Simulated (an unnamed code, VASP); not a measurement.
## Te in VASP and in the unnamed code

```
CELL_PARAMETERS angstrom
4.47281 0.00000 0.00000
-2.23641 3.87357 0.00000
0.00000 0.00000 5.94468
ATOMIC_POSITIONS crystal
Te 0.74500 0.00000 0.33333
Te 0.00000 0.74500 0.66667
Te 0.25500 0.25500 0.00000
```

Change from the starting cell: volume scaled by 1.01, crystal datasets.

Alike in both runs: task electric field gradients; functional PBE; k mesh 9 × 9 × 6; occupations fermi-dirac, width 0.08 eV; no spin polarisation.

|  | VASP | unnamed code |
| --- | --- | --- |
| version | VASP 6.6.1 | unnamed code |
| potentials or method | VASP PAW PBE potentials, release 64 (Te), cutoff 520 eV | all-electron PAW with datasets made for the crystal, scalar-relativistic |

VASP gave:

```
pressure (GPa)                                                : 2.6
traceless stress, the component that is largest in VASP (GPa) : 0.58
rms of the force components (eV/Å)                            : 0.325
size of Vzz on the site where it differs most (V/Å²)          : 566.7
```

Task: Estimate the unnamed code's values.

Result: Pressure (GPa): 2.6; traceless stress, the component that is largest in VASP (GPa): 0.54; rms of the force components (eV/Å): 0.313; size of Vzz on the site where it differs most (V/Å²): 592.0.

Atom by atom the forces differ by 0.012 eV/Å (rms over components). The unnamed code ran all-electron here, and VASP with PAW potentials.

Neither program's run includes spin-orbit coupling.

Cost of the runs:

|  | VASP | unnamed code |
| --- | --- | --- |
| wall time | not given | 7.8 s |
| run on | 1 core | 1 thread |
| processor | Intel Xeon 6975P-C (Granite Rapids) | Intel Xeon 6975P-C (Granite Rapids) |
| launch command | `mpirun -np 1 vasp_std > vasp.out` | `dft run input.yaml --threads 1 --pin off --max-ram 4096MiB --backend cpu --events-out ev --progress --plain --runs-dir out` |

Each time is that of a single run on a host shared with other jobs, which can slow it. A run may also have computed things that aren't shown. The unnamed code was a development build. These times show the scale of the cost.
